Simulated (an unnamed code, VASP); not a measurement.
## One calculation of TaN, two programs

INCAR

```
PREC = Accurate ; ENCUT = 600
EDIFF = 1E-7 ; ISMEAR = 0
SIGMA = 0.1 ; LREAL = False
LASPH = True ; NELM = 120
ALGO = Normal ; ISIF = 3
LWAVE = False ; LCHARG = False
GGA = PE ; IBRION = 2
NSW = 100 ; EDIFFG = -0.05
GGA_COMPAT = False ; NELMIN = 4
```

The input KPOINTS:

```
Automatic mesh
0
Gamma
  6 6 4
```

File POSCAR:

```
TaN
1.0
    3.0793747597      0.0000000000      0.0000000000
   -1.5396873798      2.6668167696      0.0000000000
    0.0000000000      0.0000000000      4.9364412247
Ta N
2 2
Direct
    0.3333333333      0.6666666667     -0.0007707949
    0.6666666667      0.3333333333      0.4992292051
    0.3333333333      0.6666666667      0.3807707949
    0.6666666667      0.3333333333      0.8807707949
```

Input for the unnamed code:

```yaml
crystal:
  lattice:
    - [3.0793747597, 0.0, 0.0]
    - [-1.5396873798, 2.6668167696, 0.0]
    - [0.0, 0.0, 4.9364412247]
  atoms:
    - { symbol: Ta, position: [0.3333333333, 0.6666666667, -0.0007707949] }
    - { symbol: Ta, position: [0.6666666667, 0.3333333333, 0.4992292051] }
    - { symbol: "N", position: [0.3333333333, 0.6666666667, 0.3807707949] }
    - { symbol: "N", position: [0.6666666667, 0.3333333333, 0.8807707949] }
basis:
  ecutwfc: 420
kpoints:
  mp_grid: { grid: [6, 6, 4] }
hamiltonian:
  xc: pbe
scf:
  occupations: { method: gaussian, width: 0.1 }
output:
  forces: true
  stress: true
  eigenvalues: true
relax:
  adjacent_minimum: "off"
  f_tol: 0.05
  max_steps: 80
  cell: { stress_tol: 0.5 }
```

Alike in both runs: task relaxation of cell and atoms; functional PBE; k mesh 6 × 6 × 4; occupations gaussian, width 0.1 eV; no spin polarisation.

|  | VASP | unnamed code |
| --- | --- | --- |
| version | VASP 6.6.1 | unnamed code |
| potentials or method | VASP PAW PBE potentials, release 64 (Ta_pv, N), cutoff 600 eV | scalar-relativistic, plane waves, PAW |
| valence electrons in the cell | 32 | 36 |

|  | VASP | unnamed code | unnamed code less VASP |
| --- | --- | --- | --- |
| gap on the k mesh at the Fermi level, each at its own relaxed structure (eV) | none | none | - |
| relaxed volume (Å³/atom) | 13.16 | 13.12 | -0.042 |
| relaxed cell length with the largest relative difference (Å) | 3.157 | 3.150 | -0.0068 |

A gap of «none» marks a metal or a gap that the smearing closes. VASP's potentials hold 32 valence electrons a cell and the unnamed code's 36, so a difference there can come from the potentials and not from the codes.

The k mesh is coarse, so the values compare programs but aren't converged. Neither program's run includes spin-orbit coupling. Noted on VASP's run: the volume moved by over 15 %.

How long it took:

|  | unnamed code | VASP |
| --- | --- | --- |
| wall time | 9.4 s | not given |
| run on | 4 threads | 1 core |
| processor | Arm Neoverse V1 | AMD EPYC 7R43 (Zen 3) |
| launch command | `dft run input.yaml --threads 4 --pin off --max-ram 12288MiB --backend cpu --events-out ev --progress --plain --runs-dir out` | `mpirun -np 1 vasp_std > vasp.out` |

Each time is that of a single run on a shared host, so it is rough. The unnamed code's time covers its whole relaxation, of 13 steps. The unnamed code was a development build. These times show the scale of the cost.
